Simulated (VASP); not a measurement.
# C (a cell with a defect) in VASP: further runs, part 2 of 2

VASP 6.6.1. The steps go on from the part before.

**3. Single point, PBEsol, collinear spin**

INCAR reads:

```
SYSTEM = C
PREC = Accurate
ENCUT = 520
EDIFF = 1E-6
ISMEAR = -1
SIGMA = 0.05
LREAL = Auto
LASPH = .True.
NELM = 200
ALGO = Normal
ISIF = 2
LWAVE = .False.
LCHARG = .True.
ISPIN = 2
MAGMOM = 0 0 0 0 0 0 0 0 0 0 0 0 0 0 0 0 0 0 0 0 0 0.167 0 0.167 0 0 0 0 0 0 0 0 0 0 0 0 0 0.167 0 0 0.167 0 0 0 0 0 0 0 0 0 0 0 0 0.167 0 0 0 0 0.167 0 0 0
LORBIT = 11
GGA = PS
LELF = .True.
LVHAR = .True.
NBANDS = 165
NELECT = 247.0
GGA_COMPAT = .False.
```

KPOINTS reads:

```
Automatic mesh
0
Gamma
  1 1 1
  0 0 0
```

POSCAR reads:

```
C
1.0
    7.1076060000      0.0000000000      0.0000000000
    0.0000000000      7.1076060000      0.0000000000
    0.0000000000      0.0000000000      7.1076060000
C
62
Direct
    0.0003340000      0.9994880000      0.9997240000
    0.0005800000      0.0002760000      0.5000040000
    0.0005600000      0.4997150000      0.0005100000
    0.9993220000      0.5000970000      0.5003510000
    0.5001670000      0.9998930000      0.0001810000
    0.5003970000      0.9994120000      0.4996800000
    0.5003460000      0.4993490000      0.9997700000
    0.1248000000      0.1245180000      0.1247970000
    0.1245630000      0.1237540000      0.6245190000
    0.1245820000      0.6242740000      0.1240160000
    0.1258230000      0.6239030000      0.6242110000
    0.6249600000      0.1241210000      0.1243690000
    0.6247410000      0.1245720000      0.6248890000
    0.6247890000      0.6246340000      0.1248110000
    0.2501880000      0.2494050000      0.9996830000
    0.2509620000      0.2500620000      0.4992900000
    0.2502210000      0.7499940000      0.9994470000
    0.2542090000      0.7450800000      0.5001730000
    0.7505160000      0.2490140000      0.0007210000
    0.7452220000      0.2531050000      0.5011980000
    0.7501950000      0.7492710000      0.0005160000
    0.7582900000      0.7605380000      0.4928640000
    0.3749460000      0.3747290000      0.1240490000
    0.3669180000      0.3634870000      0.6315920000
    0.3746190000      0.8749810000      0.1238210000
    0.3799390000      0.8708840000      0.6233600000
    0.8749250000      0.3740090000      0.1251010000
    0.8709110000      0.3789500000      0.6243740000
    0.8749600000      0.8746030000      0.1248680000
    0.8741720000      0.8739630000      0.6252420000
    0.2502320000      0.9994230000      0.2497090000
    0.2502310000      0.9991390000      0.7502990000
    0.2510080000      0.4989280000      0.2503370000
    0.2540500000      0.4998340000      0.7455350000
    0.7505390000      0.0005130000      0.2492530000
    0.7501370000      0.0002120000      0.7494650000
    0.7453760000      0.5009250000      0.2531920000
    0.7579330000      0.4929830000      0.7607570000
    0.3749740000      0.1237710000      0.3750950000
    0.3746080000      0.1235030000      0.8752940000
    0.3671530000      0.6310750000      0.3637780000
    0.3797620000      0.6230620000      0.8713710000
    0.8749020000      0.1248970000      0.3742530000
    0.8749060000      0.1246030000      0.8748260000
    0.8710730000      0.6241600000      0.3790340000
    0.8741500000      0.6250730000      0.8742140000
    0.9999530000      0.2500500000      0.2503030000
    0.0003190000      0.2491980000      0.7505710000
    0.0004560000      0.7503130000      0.2493960000
    0.0005490000      0.7487380000      0.7489720000
    0.4983360000      0.2504250000      0.2506990000
    0.5005460000      0.2510350000      0.7474740000
    0.5006240000      0.7471940000      0.2512740000
    0.4970300000      0.7571000000      0.7576490000
    0.1245730000      0.3752700000      0.3755710000
    0.1247200000      0.3737010000      0.8751120000
    0.1248130000      0.8748280000      0.3739670000
    0.1251930000      0.8739540000      0.8742320000
    0.6281100000      0.3668730000      0.3669370000
    0.6245130000      0.3768170000      0.8732820000
    0.6245960000      0.8729670000      0.3770640000
    0.6267940000      0.8735870000      0.8738890000
```

Potentials or basis: VASP PAW PBE potentials, release 64 (C).

On the command line:

```
$ cat potpaw_PBE.64/C/POTCAR > POTCAR
$ mpirun -np 1 vasp_gam > vasp.out
```

OUTCAR:

```text
SYSTEM = C
   PREC = Accurate
   ENCUT = 520
   EDIFF = 1E-6
   ISMEAR = -1
   LREAL = Auto
   LASPH = .True.
   NELM = 200
   ISIF = 2
   ISPIN = 2
   LORBIT = 11
   GGA = PS
   NELECT = 247.0

 ion  position               nearest neighbor table
   1  0.000  0.999  1.000-   8 1.54  29 1.54  44 1.54  58 1.54
   2  0.001  0.000  0.500-   9 1.53  57 1.54  43 1.54  30 1.55
   3  0.001  0.500  0.001-  10 1.53  56 1.54  27 1.54  46 1.55
   4  0.999  0.500  0.500-  28 1.53  45 1.53  11 1.54  55 1.54
   5  0.500  1.000  0.000-  12 1.53  40 1.54  25 1.54  62 1.56
   6  0.500  0.999  0.500-  26 1.53  61 1.53  39 1.54  13 1.54
[... 42 lines left out ...]
  49  0.000  0.750  0.249-  57 1.53  29 1.54  10 1.54  45 1.58
  50  0.001  0.749  0.749-  11 1.54  58 1.54  46 1.54  30 1.54
  51  0.498  0.250  0.251-  59 1.49  23 1.54  39 1.54  12 1.56
  52  0.501  0.251  0.747-  24 1.49  13 1.53  60 1.54  40 1.56
  53  0.501  0.747  0.251-  41 1.49  14 1.53  61 1.54  25 1.56
  54  0.497  0.757  0.758-  62 1.49  42 1.50  26 1.50
  55  0.125  0.375  0.376-   4 1.54  47 1.54  16 1.54  33 1.54
  56  0.125  0.374  0.875-  48 1.53  15 1.54   3 1.54  34 1.58
  57  0.125  0.875  0.374-  49 1.53  31 1.54   2 1.54  18 1.58
  58  0.125  0.874  0.874-  32 1.54  17 1.54  50 1.54   1 1.54
  59  0.628  0.367  0.367-  51 1.49  37 1.50  20 1.50
  60  0.625  0.377  0.873-  38 1.49   7 1.53  52 1.54  19 1.56
[... 597 lines left out ...]
  energy-cutoff  :      520.00
  volume of cell :      359.06
      direct lattice vectors                 reciprocal lattice vectors
     7.107606000  0.000000000  0.000000000     0.140694349  0.000000000  0.000000000
     0.000000000  7.107606000  0.000000000     0.000000000  0.140694349  0.000000000
     0.000000000  0.000000000  7.107606000     0.000000000  0.000000000  0.140694349

 POSITION                                       TOTAL-FORCE (eV/Angst)
 -----------------------------------------------------------------------------------
      0.00237      7.10397      7.10564         0.044946      0.084456      0.087785
      0.00412      0.00196      3.55383         0.248059      0.228233      0.044554
      0.00398      3.55178      0.00362         0.248701      0.060450      0.228218
      7.10279      3.55449      3.55630         0.078984      0.119592      0.115219
      3.55499      7.10685      0.00129         0.152646      0.231272      0.235127
      3.55662      7.10343      3.55153         0.083817      0.048104      0.098401
[... 54 lines left out ...]
      4.43938      6.20471      2.68002        -0.223410     -0.079169     -0.095115
      4.45500      6.20911      6.21126        -0.111505     -0.201835     -0.195875
 -----------------------------------------------------------------------------------
    total drift:                               -0.047584      0.018766      0.016197

  FREE ENERGIE OF THE ION-ELECTRON SYSTEM (eV)
  ---------------------------------------------------
  free  energy   TOTEN  =      -594.0969378897 eV

  energy  without entropy=     -594.0572324107  energy(sigma->0) =     -594.07708515

 total charge

# of ion       s       p       d       tot
------------------------------------------
    1        0.820   1.754   0.000   2.575
    2        0.827   1.740   0.000   2.567
    3        0.827   1.740   0.000   2.567
    4        0.819   1.763   0.000   2.582
    5        0.827   1.743   0.000   2.570
    6        0.820   1.765   0.000   2.585
[... 54 lines left out ...]
   61        0.822   1.758   0.000   2.580
   62        0.822   1.766   0.000   2.588
--------------------------------------------------
tot         51.079 108.041   0.000 159.120

 magnetization (x)

# of ion       s       p       d       tot
------------------------------------------
    1       -0.000  -0.001   0.000  -0.001
    2        0.002   0.007   0.000   0.009
    3        0.002   0.007   0.000   0.009
    4        0.000   0.003   0.000   0.003
    5       -0.001   0.001   0.000   0.001
    6       -0.000   0.001   0.000   0.001
[... 54 lines left out ...]
   61       -0.001   0.000   0.000  -0.000
   62       -0.000  -0.001   0.000  -0.001
--------------------------------------------------
tot          0.074   0.528   0.000   0.602
```

OSZICAR:

```text
N       E                     dE             d eps       ncg     rms          rms(c)
DAV:   1     0.180069868611E+04    0.18007E+04   -0.15134E+05   660   0.156E+03
DAV:   2    -0.439766780014E+03   -0.22405E+04   -0.20955E+04   907   0.351E+02
DAV:   3    -0.610735940528E+03   -0.17097E+03   -0.16833E+03   808   0.931E+01
DAV:   4    -0.614698933894E+03   -0.39630E+01   -0.39457E+01   792   0.158E+01
DAV:   5    -0.614806150267E+03   -0.10722E+00   -0.10703E+00   824   0.246E+00    0.316E+01
DAV:   6    -0.599432807680E+03    0.15373E+02   -0.11801E+01   752   0.761E+00    0.186E+01
DAV:   7    -0.594113652780E+03    0.53192E+01   -0.13189E+01   760   0.821E+00    0.429E+00
DAV:   8    -0.594105728295E+03    0.79245E-02   -0.56884E-01   816   0.208E+00    0.239E+00
DAV:   9    -0.594097460570E+03    0.82677E-02   -0.96839E-02   800   0.839E-01    0.634E-01
DAV:  10    -0.594096779624E+03    0.68095E-03   -0.18853E-02   800   0.362E-01    0.201E-01
DAV:  11    -0.594096832188E+03   -0.52564E-04   -0.29574E-03   792   0.147E-01    0.803E-02
DAV:  12    -0.594096891573E+03   -0.59385E-04   -0.40713E-04   792   0.563E-02    0.423E-02
DAV:  13    -0.594096927012E+03   -0.35439E-04   -0.92510E-05   808   0.258E-02    0.249E-02
DAV:  14    -0.594096936696E+03   -0.96839E-05   -0.18411E-05   816   0.110E-02    0.122E-02
DAV:  15    -0.594096937838E+03   -0.11422E-05   -0.72163E-06   752   0.729E-03    0.408E-03
DAV:  16    -0.594096937890E+03   -0.51356E-07   -0.16186E-06   512   0.330E-03
   1 F= -.59409694E+03 E0= -.59407709E+03  d E =-.397055E-01  mag=     0.9896
```

stdout:

```text
POSCAR found type information on POSCAR C
 POSCAR found :  1 types and      62 ions
 scaLAPACK will be used
 -----------------------------------------------------------------------------
|                                                                             |
|                                                                             |
|     You enforced a specific xc type in the INCAR file but a different       |
|     I HOPE YOU KNOW WHAT YOU ARE DOING!                                     |
|                                                                             |
 -----------------------------------------------------------------------------

 LDA part: xc-table for (Slater+PW92), standard interpolation
 POSCAR, INCAR and KPOINTS ok, starting setup
 FFT: planning ... GRIDC
 FFT: planning ... GRID_SOFT
 FFT: planning ... GRID
 WAVECAR not read
 entering main loop
 the old and the new charge density differ
 old charge density:   248.00000 new  247.00000
    0.316E+01
```

Wall time 7.2 min (1 thread of Intel Xeon 8259CL, shared host); peak memory 0.46 GiB.

Results:

```
Free energy                                           : -594.0969 eV
Largest force                                         : 0.371 eV/Å
Net moment                                            : 0.99 μB per cell
Site moments                                          : C -0.00, +0.01, +0.00, -0.01, +0.14, +0.13 (each value once) μB
Valence electrons inside the program's atomic spheres : C 2.58, 2.57, 2.59, 2.56, 2.52, 2.55, 2.51, 2.49 (each value once)
```

Forces in eV/Å, atoms in the order of the input:
```
C    0.045  0.084  0.088
C    0.248  0.228  0.045
C    0.249  0.060  0.228
C    0.079  0.120  0.115
C    0.153  0.231  0.235
C    0.084  0.048  0.098
C    0.080  0.104  0.042
C   -0.051 -0.080 -0.082
C   -0.261 -0.241 -0.048
C   -0.257 -0.061 -0.235
C   -0.079 -0.121 -0.124
C   -0.154 -0.240 -0.238
C   -0.090 -0.042 -0.101
C   -0.085 -0.095 -0.047
C    0.064  0.081  0.088
C    0.262  0.219  0.089
C    0.073  0.089  0.058
C    0.060  0.062  0.133
C    0.129  0.077  0.076
C    0.036  0.057  0.102
C    0.040  0.031  0.068
C    0.175  0.098  0.088
C   -0.032 -0.033 -0.072
C   -0.186 -0.091 -0.072
C   -0.120 -0.072 -0.082
C   -0.037 -0.055 -0.102
C   -0.076 -0.087 -0.051
C   -0.056 -0.059 -0.130
C   -0.063 -0.082 -0.086
C   -0.254 -0.222 -0.085
C    0.064  0.089  0.082
C    0.076  0.049  0.088
C    0.254  0.092  0.218
C    0.066  0.140  0.059
C    0.129  0.074  0.074
C    0.042  0.071  0.036
C    0.031  0.111  0.060
C    0.190  0.064  0.094
C   -0.028 -0.075 -0.035
C   -0.122 -0.077 -0.075
C   -0.190 -0.069 -0.090
C   -0.035 -0.111 -0.056
C   -0.072 -0.047 -0.086
C   -0.062 -0.090 -0.081
C   -0.047 -0.141 -0.071
C   -0.256 -0.082 -0.214
C    0.086  0.090  0.093
C    0.027  0.079  0.120
C    0.021  0.121  0.082
C    0.088  0.045  0.046
C    0.106  0.200  0.196
C    0.227  0.084  0.095
C    0.224  0.086  0.085
C   -0.026  0.167  0.153
C   -0.090 -0.043 -0.048
C   -0.030 -0.122 -0.080
C   -0.025 -0.086 -0.117
C   -0.086 -0.086 -0.091
C    0.019 -0.171 -0.163
C   -0.224 -0.087 -0.081
C   -0.223 -0.079 -0.095
C   -0.112 -0.202 -0.196
```

Caveat: the k points lie up to 0.88 Å⁻¹ apart, too coarse for converged energies, forces and pressures; the cell carries a net charge on a neutralising background, which shifts energy and pressure; the PAW data sets were made with another functional, which shifts forces and pressure a little.

**4. Single point, PBEsol, collinear spin**

INCAR reads:

```
PREC = Accurate
ENCUT = 520
EDIFF = 1E-6
ISMEAR = -1
SIGMA = 0.05
LREAL = Auto
LASPH = True
NELM = 200
ALGO = Normal
ISIF = 2
LWAVE = False
LCHARG = False
ISPIN = 2
MAGMOM = 0 0 0 0 0 0 0 0 0 0 0 0 0 0 0 0 0 0 0 0 0 0.5 0 0.5 0 0 0 0 0 0 0 0 0 0 0 0 0 0.5 0 0 0.5 0 0 0 0 0 0 0 0 0 0 0 0 0.5 0 0 0 0 0.5 0 0 0
LORBIT = 11
GGA = PS
NELECT = 249.0
NBANDS = 165
GGA_COMPAT = False
```

KPOINTS reads:

```
regular mesh
0
Gamma
  1 1 1
```

POSCAR reads:

```
C
1.0
    7.1076060000      0.0000000000      0.0000000000
    0.0000000000      7.1076060000      0.0000000000
    0.0000000000      0.0000000000      7.1076060000
C
62
Direct
    0.9998880000      0.9992910000      0.9995640000
    0.0002310000      0.0001900000      0.5003780000
    0.0002220000      0.5001100000      0.0004440000
    0.9989770000      0.5000940000      0.5003950000
    0.5003420000      0.9995980000      0.9998350000
    0.5004650000      0.9992400000      0.4995920000
    0.5004560000      0.4993330000      0.9995230000
    0.1252570000      0.1247460000      0.1249960000
    0.1249490000      0.1238160000      0.6241980000
    0.1249120000      0.6239040000      0.1240890000
    0.1261650000      0.6238960000      0.6241760000
    0.6247890000      0.1243950000      0.1246870000
    0.6247020000      0.1247270000      0.6249370000
    0.6246550000      0.6246770000      0.1250370000
    0.2503180000      0.2497010000      0.9999590000
    0.2513420000      0.2502970000      0.5007470000
    0.2499250000      0.7494210000      0.9994200000
    0.2529700000      0.7467000000      0.4991270000
    0.7496430000      0.2487730000      0.0009400000
    0.7463520000      0.2529490000      0.5003010000
    0.7496520000      0.7487760000      0.9995590000
    0.7558600000      0.7588530000      0.4929440000
    0.3754850000      0.3752720000      0.1250480000
    0.3693200000      0.3651620000      0.6315380000
    0.3754920000      0.8752480000      0.1235990000
    0.3788520000      0.8709710000      0.6241900000
    0.8752240000      0.3745870000      0.1250800000
    0.8721020000      0.3773690000      0.6254230000
    0.8748110000      0.8743550000      0.1246250000
    0.8738130000      0.8736470000      0.6238320000
    0.2503170000      0.9996700000      0.2499320000
    0.2499400000      0.9991980000      0.7497180000
    0.2512890000      0.5004900000      0.2506260000
    0.2530690000      0.4988650000      0.7468570000
    0.7496500000      0.0006430000      0.2490560000
    0.7496870000      0.9992880000      0.7490370000
    0.7462920000      0.5000360000      0.2533040000
    0.7559170000      0.4926310000      0.7591940000
    0.3754770000      0.1247310000      0.3755190000
    0.3754700000      0.1233700000      0.8754830000
    0.3691040000      0.6314440000      0.3653870000
    0.3788710000      0.6239440000      0.8712090000
    0.8752530000      0.1248080000      0.3748860000
    0.8748300000      0.1243420000      0.8746190000
    0.8720510000      0.6251100000      0.3776500000
    0.8737910000      0.6235670000      0.8739510000
    0.0001450000      0.2503660000      0.2506370000
    0.0001040000      0.2492260000      0.7496240000
    0.0000560000      0.7493570000      0.2495130000
    0.9995420000      0.7483460000      0.7486210000
    0.5002790000      0.2508980000      0.2511990000
    0.4996000000      0.2502330000      0.7485400000
    0.4995340000      0.7483220000      0.2504710000
    0.4964240000      0.7549700000      0.7551680000
    0.1255750000      0.3756730000      0.3759520000
    0.1250670000      0.3746840000      0.8750580000
    0.1250220000      0.8748130000      0.3749510000
    0.1249960000      0.8736550000      0.8739480000
    0.6288670000      0.3688960000      0.3692700000
    0.6255150000      0.3756790000      0.8740760000
    0.6255440000      0.8737850000      0.3759450000
    0.6248710000      0.8730890000      0.8733500000
```

On the command line:

```
$ cat potpaw_PBE.64/C/POTCAR > POTCAR
$ mpirun -np 1 vasp_gam > vasp.out
```

Wall time 8.5 min (1 thread of Intel Xeon 8259CL, shared host); peak memory 0.46 GiB.

The run converged. Its results:

```yaml
Free_energy: -573.0865 eV
Largest_force: 0.673 eV/Å
Net_moment: 0.99 μB per cell
Site_moments: C -0.00, +0.01, +0.00, +0.07, -0.01, +0.12 (each value once) μB
Valence_electrons_inside_the_program's_atomic_spheres: C 2.59, 2.60, 2.57, 2.58, 2.55, 2.53 (each value once)
```

Forces on the atoms (eV/Å):
```
C    0.147  0.074  0.071
C    0.357  0.254 -0.062
C    0.359 -0.061  0.258
C    0.245  0.057  0.048
C    0.113  0.333  0.334
C   -0.002  0.115  0.084
C   -0.004  0.085  0.115
C   -0.148 -0.068 -0.062
C   -0.377 -0.266  0.054
C   -0.377  0.059 -0.268
C   -0.244 -0.053 -0.059
C   -0.121 -0.328 -0.334
C   -0.006 -0.103 -0.083
C   -0.005 -0.083 -0.112
C    0.156  0.096  0.052
C    0.492  0.447  0.105
C    0.164  0.029  0.082
C    0.299 -0.089  0.024
C    0.232  0.105  0.103
C    0.103 -0.016  0.106
C   -0.008  0.024  0.201
C    0.428 -0.052 -0.105
C    0.004 -0.028 -0.210
C   -0.443  0.051  0.111
C   -0.231 -0.105 -0.117
C   -0.105  0.031 -0.089
C   -0.166 -0.033 -0.066
C   -0.288  0.076 -0.025
C   -0.153 -0.102 -0.056
C   -0.490 -0.427 -0.122
C    0.151  0.063  0.098
C    0.160  0.070  0.025
C    0.499  0.112  0.437
C    0.297  0.020 -0.078
C    0.233  0.108  0.108
C   -0.010  0.196  0.028
C    0.101  0.095 -0.021
C    0.424 -0.106 -0.056
C    0.010 -0.211 -0.027
C   -0.217 -0.113 -0.097
C   -0.421  0.100  0.050
C   -0.103 -0.094  0.023
C   -0.168 -0.073 -0.035
C   -0.151 -0.054 -0.098
C   -0.278 -0.023  0.087
C   -0.487 -0.123 -0.431
C    0.112  0.063  0.067
C    0.215  0.063  0.138
C    0.216  0.134  0.060
C    0.248 -0.012 -0.010
C    0.028  0.401  0.400
C    0.243  0.233  0.022
C    0.247  0.017  0.245
C   -0.252  0.279  0.292
C   -0.248  0.006  0.013
C   -0.210 -0.140 -0.073
C   -0.209 -0.064 -0.146
C   -0.108 -0.060 -0.069
C    0.242 -0.264 -0.279
C   -0.227 -0.018 -0.240
C   -0.243 -0.236 -0.015
C   -0.023 -0.393 -0.398
```

Caveat: the k points lie up to 0.88 Å⁻¹ apart, too coarse for converged energies, forces and pressures; the cell carries a net charge on a neutralising background, which shifts energy and pressure; the PAW data sets were made with another functional, which shifts forces and pressure a little.
